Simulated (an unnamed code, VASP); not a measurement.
**Two plane-wave programs on TiTe2**

```
Ti Te
1.0
     0.00000    3.43448    3.43448
     3.43448    0.00000    3.43448
     3.43448    3.43448    0.00000
Ti Te
1 2
Direct
  0.00000 0.00000 0.00000
  0.25000 0.25000 0.25000
  0.75000 0.75000 0.75000
```

Alike in both runs: task relaxation of cell and atoms; functional PBE; k mesh 10 × 10 × 10; occupations gaussian, width 0.1 eV; no spin polarisation.

|  | VASP | unnamed code |
| --- | --- | --- |
| version | VASP 6.6.1 | unnamed code |
| potentials or method | VASP PAW PBE potentials, release 64 (Ti_sv, Te) | scalar-relativistic, plane waves, PAW |
| plane-wave cutoff (eV) | 600 | 420 |
| valence electrons in the cell | 24 | 44 |

The unnamed code gave:

- gap on the k mesh at the Fermi level, each at its own relaxed structure (eV): none
- relaxed volume (Å³/atom): 27.20
- relaxed length of the cell vector where the two differ most in proportion (Å): 4.868

Question: What did VASP give for the same quantities?

Answer: gap on the k mesh at the Fermi level, each at its own relaxed structure (eV): none; relaxed volume (Å³/atom): 27.20; relaxed length of the cell vector where the two differ most in proportion (Å): 4.869.

A gap of «none» marks a metal or a gap that the smearing closes. VASP's potentials hold 24 valence electrons a cell and the unnamed code's 44, so a difference there can come from the potentials and not from the codes.

Neither program's run includes spin-orbit coupling.

Run times:

- unnamed code: 13 s of wall time on 1 thread of an Intel Xeon Platinum 8488C (Sapphire Rapids), started by `dft run input.yaml --threads 1 --pin off --max-ram 2560MiB --backend cpu --events-out ev --progress --plain --runs-dir out`.

Each run was timed once on a shared host, so it is rough. The unnamed code's time covers its whole relaxation, of 4 steps. The unnamed code was a development build.
